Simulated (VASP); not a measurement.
CuAgO2, 4 atoms in the cell. The structure is monoclinic, space group C2/m (No. 12). Conventional cell: a = 6.076 Å, b = 2.809 Å, c = 5.873 Å, α = 90.00°, β = 107.99°, γ = 90.00°. Within 2.5 Å of Cu (site symmetry 2/m) lie 4 O at 1.87 Å. Within 2.9 Å of Ag (site symmetry 2/m) lie 6 O at 2.21 to 2.72 Å and 2 Ag at 2.81 Å. Within 2.5 Å of O (site symmetry m) lie 2 Cu at 1.87 Å and 1 Ag at 2.21 Å and 1 O at 2.46 Å. 

```yaml
Program: VASP 6.6.1
Task: single point
Functional: PBEsol
Potentials_or_basis: VASP PAW PBE potentials, release 64 (Cu, Ag, O)
Cutoff: 520 eV
k_mesh: 7 × 7 × 4
Occupations: gaussian, width 0.05 eV
Spin: collinear spin, zero start
Starting_moments: "[0.0, 0.0, 0.0, 0.0] μB"
Hubbard_terms: Cu d U = 6.0 eV, J = 0.7 eV
Dipole_correction: no
LDAUTYPE: 1
Hund's_J: 0.7
Further_INCAR_settings: ALGO = Normal; EDIFF = 1e-07; NBANDS = 29
```

Potentials or basis: VASP PAW PBE potentials, release 64 (Cu, Ag, O).

Launch:

```sh
$ cat potpaw_PBE.64/Cu/POTCAR potpaw_PBE.64/Ag/POTCAR potpaw_PBE.64/O/POTCAR > POTCAR
$ mpirun -np 1 vasp_std > vasp.out
```

Hardware: 1 thread of Intel(R) Xeon(R) Platinum 8275CL CPU @ 3.00GHz (Skylake/Cascade Lake) (shared host).

Question: How long does it take, and how much memory?

Answer: It took 3.5 min on 1 thread of Intel(R) Xeon(R) Platinum 8275CL CPU @ 3.00GHz (Skylake/Cascade Lake), on a shared host, peak memory 0.31 GiB. Counts: scf iterations 16, k points 60.
